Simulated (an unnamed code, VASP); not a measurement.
# CsCl in VASP and in the unnamed code

File INCAR:

```
ALGO = Normal
EDIFF = 1E-8
ENCUT = 400
GGA = PE
GGA_COMPAT = F
ISIF = 2
ISMEAR = -1
LASPH = T
LCHARG = F
LEFG = T
LREAL = F
LWAVE = F
NBANDS = 15
NELM = 120
PREC = Accurate
SIGMA = 0.03
```

The input KPOINTS:

```
k-points
0
Gamma
  6 6 6
```

POSCAR

```
CsCl
1.0
    4.1230000000      0.0000000000      0.0000000000
    0.0000000000      4.1230000000      0.0000000000
    0.0000000000      0.0000000000      4.1230000000
Cs Cl
1 1
Direct
    0.0000000000      0.0000000000      0.0000000000
    0.5000000000      0.5000000000      0.5000000000
```

Input for the unnamed code:

```yaml
crystal:
  lattice:
    - [4.123, 0.0, 0.0]
    - [0.0, 4.123, 0.0]
    - [0.0, 0.0, 4.123]
  atoms:
    - { symbol: Cs, position: [0.0, 0.0, 0.0] }
    - { symbol: Cl, position: [0.5, 0.5, 0.5] }
kpoints:
  mp_grid: { grid: [6, 6, 6] }
  band_path:
    path:
      - [0.0, 0.0, 0.0]
      - [0.0, 0.5, 0.0]
      - [0.5, 0.5, 0.0]
      - [0.0, 0.0, 0.0]
      - [0.5, 0.5, 0.5]
      - [0.0, 0.5, 0.0]
      - [0.5, 0.5, 0.5]
      - [0.5, 0.5, 0.0]
    npoints: 8
scf:
  occupations: { method: fermi_dirac, width: 0.03 }
hamiltonian:
  xc: pbe
  pseudopotentials: { kind: paw }
output:
  forces: true
  stress: true
  eigenvalues: true
  efg: { contact_densities: true }
  populations: true
  bader: true
  dos: { projected: true, de: 0.2, e_range: [-14, 8] }
```

Alike in both runs: task electric field gradients; functional PBE; k mesh 6 × 6 × 6; occupations fermi-dirac, width 0.03 eV; no spin polarisation.

|  | VASP | unnamed code |
| --- | --- | --- |
| version | VASP 6.6.1 | unnamed code |
| potentials or method | VASP PAW PBE potentials, release 64 (Cs_sv, Cl) | PAW with the unnamed code's default frozen-core files, scalar-relativistic |
| plane-wave cutoff (eV) | 400 | 420 |
| valence electrons in the cell | 16 | 16 |

```tsv
	VASP	unnamed code	unnamed code less VASP
gap on the k mesh at the Fermi level (eV)	5.26	5.27	+0.013
pressure (GPa)	1.0	1.0	-0.02
```

The functional is the same, so the differences come from potentials, cutoffs and numerics.

Neither program's run includes spin-orbit coupling.
